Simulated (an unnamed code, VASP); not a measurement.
# Two plane-wave programs on Rb2In

```xyz
3
Lattice="0.0000 4.5013 4.5013 4.5013 0.0000 4.5013 4.5013 4.5013 0.0000" Properties=species:S:1:pos:R:3 pbc="T T T"
Rb    2.2507    2.2507    2.2507
Rb    6.7520    6.7520    6.7520
In    0.0000    0.0000    0.0000
```

Alike in both runs: functional PBE; k mesh 4 × 4 × 4; occupations gaussian, width 0.1 eV; no spin polarisation.

The unnamed code relaxed the structure, and its values are those at the end. VASP's run is a single point on that final structure, the one shown.

|  | VASP | unnamed code |
| --- | --- | --- |
| version | VASP 6.6.1 | unnamed code |
| potentials or method | VASP PAW PBE potentials, release 64 (Rb_sv, In_d) | scalar-relativistic, plane waves, PAW |
| plane-wave cutoff (eV) | 500 | 420 |
| valence electrons in the cell | 31 | 31 |

|  | VASP | unnamed code | unnamed code less VASP |
| --- | --- | --- | --- |
| gap on the k mesh at the Fermi level (eV) | none | none | - |
| pressure (GPa) | 0.3 | 0.3 | +0.01 |

A gap of «none» marks a metal or a gap that the smearing closes. The functional is the same, so the differences come from potentials, cutoffs and numerics.

Cost of the runs:

- unnamed code: 7.3 s of wall time on 1 thread of an Arm Neoverse V2, started by `dft run input.yaml --threads 1 --pin off --max-ram 2048MiB --backend cpu --events-out ev --progress --plain --runs-dir out`.

Each time is that of a single run on a shared host, so it is rough. The unnamed code's time covers its whole relaxation, of 5 steps. The unnamed code was a development build.
